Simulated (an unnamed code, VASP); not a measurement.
NbSiO4: VASP beside the unnamed code

Contents of INCAR:

```
PREC = Accurate ; ENCUT = 520
EDIFF = 1E-6 ; ISMEAR = 0
SIGMA = 0.1 ; LREAL = False
LASPH = True ; NELM = 60
ALGO = Normal ; ISIF = 2
LWAVE = False ; LCHARG = False
GGA = PE ; NBANDS = 30
```

KPOINTS

```
Automatic mesh
0
Gamma
  6 6 4
```

POSCAR

```
NbSiO4
1.0
    3.5329351100      0.0000000000      0.0000000000
    0.0000000000      3.5329351100      0.0000000000
    0.0000000000      0.0000000000      5.0997052700
Nb Si O
1 1 4
Direct
    0.0000000000      0.0000000000      0.5000000000
    0.5000000000      0.5000000000      0.0000000000
    0.5000000000      0.0000000000      0.2657380100
    0.5000000000      0.0000000000      0.7342619900
    0.0000000000      0.5000000000      0.7342619900
    0.0000000000      0.5000000000      0.2657380100
```

Input for the unnamed code:

```yaml
crystal:
  lattice:
    - [3.53293511, 0.0, 0.0]
    - [0.0, 3.53293511, 0.0]
    - [0.0, 0.0, 5.09970527]
  atoms:
    - { symbol: Nb, position: [0.0, 0.0, 0.5] }
    - { symbol: Si, position: [0.5, 0.5, 0.0] }
    - { symbol: O, position: [0.5, 0.0, 0.26573801] }
    - { symbol: O, position: [0.5, 0.0, 0.73426199] }
    - { symbol: O, position: [0.0, 0.5, 0.73426199] }
    - { symbol: O, position: [0.0, 0.5, 0.26573801] }
basis:
  ecutwfc: 420
kpoints:
  mp_grid: { grid: [6, 6, 4] }
hamiltonian:
  xc: pbe
scf:
  occupations: { method: gaussian, width: 0.1 }
  lower_state_search: "off"
output:
  forces: true
  stress: true
  eigenvalues: true
```

Change from the starting cell: species swapped into the CaSnF4 type (P4/mmm, No. 123).

Alike in both runs: task single point; functional PBE; k mesh 6 × 6 × 4; occupations gaussian, width 0.1 eV; no spin polarisation.

|  | VASP | unnamed code |
| --- | --- | --- |
| version | VASP 6.6.1 | unnamed code |
| potentials or method | VASP PAW PBE potentials, release 64 (Nb_sv, Si, O) | scalar-relativistic, plane waves, PAW |
| plane-wave cutoff (eV) | 520 | 420 |
| valence electrons in the cell | 41 | 41 |

|  | VASP | unnamed code | unnamed code less VASP |
| --- | --- | --- | --- |
| gap on the k mesh at the Fermi level (eV) | none | none | - |
| pressure (GPa) | -14.7 | -14.6 | +0.13 |
| traceless stress, the component that is largest in VASP (GPa) | -2.49 | -2.49 | -0.007 |
| rms of the force components (eV/Å) | 0.746 | 0.749 | +0.0032 |

Atom by atom the forces differ by 0.003 eV/Å (rms over components). A gap of «none» marks a metal or a gap that the smearing closes.

Run times:

- unnamed code: 4.9 s of wall time on 1 thread of an Intel Xeon at 2.5 GHz (Skylake/Cascade Lake), started by `dft run input.yaml --threads 1 --pin off --max-ram 2560MiB --backend cpu --events-out ev --progress --plain --runs-dir out`.

Each run was timed once on a host shared with other jobs, which can slow it. A run may also have computed things that aren't shown. The unnamed code was a development build.
